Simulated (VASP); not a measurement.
Set up this calculation in VASP 6.6.1, as the native input.

| Property | Result |
| --- | --- |
| Task | single point |
| Functional | PBE |
| Potentials or basis | VASP PAW PBE potentials, release 64 (Ni) |
| Cutoff | 520 eV |
| k mesh | 53 × 53 × 53 |
| Occupations | fermi-dirac, width 0.0612256 eV |
| Spin | no spin polarisation |
| Dipole correction | no |
| Further INCAR settings | ALGO = Normal; EDIFF = 1e-06; NBANDS = 11 |

The structure of Ni lies in POSCAR:

```
Ni
1.0
    0.0000000000      1.7796051196      1.7796051196
    1.7796051196      0.0000000000      1.7796051196
    1.7796051196      1.7796051196      0.0000000000
Ni
1
Direct
    0.0000000000      0.0000000000      0.0000000000
```

One way to write it, as run:

INCAR

```
SYSTEM = Ni
ALGO = Normal
EDIFF = 1E-6
ENCUT = 520
GGA = PE
ISIF = 2
ISMEAR = -1
LASPH = .True.
LCHARG = .False.
LREAL = .False.
LWAVE = .False.
NBANDS = 11
NELM = 80
PREC = Accurate
SIGMA = 0.06122561905347299
```

KPOINTS

```
k-points
0
Gamma
  53 53 53
  0 0 0
```

Potentials or basis: VASP PAW PBE potentials, release 64 (Ni).

The run is started by

```sh
$ cat potpaw_PBE.64/Ni/POTCAR > POTCAR
$ mpirun -np 1 vasp_std > vasp.out
```

It gave:

```yaml
Pressure: -7.1 GPa
Band_gap_on_the_k_mesh: zero (band 5 reaches 8.85 eV, above the bottom of band 6 at 7.94 eV)
```

Caveat: the run has no spin polarisation.

Wall time 3.7 min on 1 thread of Intel(R) Xeon(R) Platinum 8488C (Sapphire Rapids), on a shared host, peak memory 0.54 GiB.
